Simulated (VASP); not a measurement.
Si3Se2:

```
CELL_PARAMETERS angstrom
3.61969 0.00000 0.00000
0.00000 3.61969 0.00000
0.00000 0.00000 6.70753
ATOMIC_POSITIONS crystal
Si 0.00000 0.00000 0.00000
Si 0.50000 0.00000 0.63162
Si 0.00000 0.50000 0.36838
Se 0.50000 0.00000 0.25601
Se 0.00000 0.50000 0.74399
```

The cell was built from a structure type or drawn by symmetry, and may not be a known phase.

```yaml
Program: VASP 6.6.1
Task: relaxation of cell and atoms
Functional: PBE
Potentials_or_basis: VASP PAW PBE potentials, release 64 (Si, Se)
Cutoff: 500 eV
k_mesh: 5 × 5 × 3
Occupations: gaussian, width 0.2 eV
Spin: no spin polarisation
```

At the start: pressure 13.8 GPa; volume 17.58 Å³/atom.

Question: Where does the relaxation end?

Answer: Over 14 steps the energy falls by 187.8 meV/atom and the volume is 21.54 Å³/atom (+22.6 %); space group P-4m2 (No. 115, to 0.1 Å) before and after.

The path:
```csv
step,energy change (eV),largest force (eV/Å),pressure (GPa),volume (Å³)
1,0.0000,0.5239,13.78,87.88
2,-0.7403,0.2862,-1.26,108.51
3,-0.7462,0.2971,-0.29,106.49
4,-0.7461,0.2948,-0.48,106.88
5,-0.7727,0.3005,-0.47,106.53
6,-0.8361,0.2923,-0.09,105.37
7,-0.8584,0.3728,2.04,102.60
8,-0.8720,0.2523,0.89,103.90
9,-0.8982,0.2358,-0.21,106.26
10,-0.9048,0.2175,-0.92,108.05
11,-0.9237,0.1812,-0.43,107.59
12,-0.9319,0.1318,0.18,107.10
13,-0.9321,0.1241,0.28,107.03
14,-0.9391,0.0701,-0.02,107.72
```

Final structure:
```xyz
5
Lattice="3.6259 0.0000 0.0000 0.0000 3.6259 0.0000 0.0000 0.0000 8.1937" Properties=species:S:1:pos:R:3 pbc="T T T"
Si    0.0000    0.0000    0.0000
Si    1.8129    3.6259    5.4776
Si    3.6259    1.8129    2.7160
Se    1.8129    0.0000    1.9977
Se    0.0000    1.8129    6.1960
```

Caveat: the volume moved by over 15 % at a fixed basis, so the end points are rough; the relaxation stopped at a loose force limit of 0.08 eV/Å, so its end isn't a converged minimum.

The PBE cell relaxation behind this (5 atoms in its input) took 4.9 min on one MPI rank of Intel Xeon 8259CL. Launch command: `mpirun -np 1 vasp_std > vasp.out`. The host was shared with other jobs, which can slow a run.
